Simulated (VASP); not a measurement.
A run of VASP 6.6.1 is set up as follows.

Contents of INCAR:

```
PREC = Accurate
ENCUT = 600
EDIFF = 1E-6
ISMEAR = 0
SIGMA = 0.05
LREAL = F
LASPH = T
NELM = 60
ALGO = Normal
ISIF = 4
LWAVE = F
LCHARG = F
GGA = PE
IBRION = 2
NSW = 60
EDIFFG = -0.01
```

KPOINTS

```
regular mesh
0
Gamma
  10 10 6
```

POSCAR

```
PbO
1.0
    3.6691165164      0.0000000000      0.0000000000
   -1.8345582582      3.1775481126      0.0000000000
    0.0000000000      0.0000000000      6.4234003890
Pb O
2 2
Direct
    0.3333333333      0.6666666667      0.2500000000
    0.6666666667      0.3333333333      0.7500000000
    0.0000000000      0.0000000000      0.0000000000
    0.0000000000      0.0000000000      0.5000000000
```

Potentials or basis: VASP PAW PBE potentials, release 64 (Pb_d, O).

Command:

```console
$ cat potpaw_PBE.64/Pb_d/POTCAR potpaw_PBE.64/O/POTCAR > POTCAR
$ mpirun -np 1 vasp_std > vasp.out
```

**Question.** Predict the band gap on the k mesh.

**Answer.** 0.25 eV (least direct gap 0.32 eV).

Final structure:
```yaml
crystal:
  lattice:
    - [3.67111, 0.00000, 0.00000]
    - [-1.83556, 3.17928, 0.00000]
    - [0.00000, 0.00000, 6.41642]
  atoms:
    - { symbol: Pb, position: [0.33333, 0.66667, 0.25000] }
    - { symbol: Pb, position: [0.66667, 0.33333, 0.75000] }
    - { symbol: O, position: [0.00000, 0.00000, 0.00000] }
    - { symbol: O, position: [0.00000, 0.00000, 0.50000] }
```

Caveat: spin-orbit coupling is left out, which moves the levels of the heavy elements. A k mesh can miss the band edges.

Run time: the PBE cell relaxation behind this (4 atoms in its input) took 3.8 min on one MPI rank of Intel Xeon Platinum 8488C (Sapphire Rapids). The host was shared with other jobs.
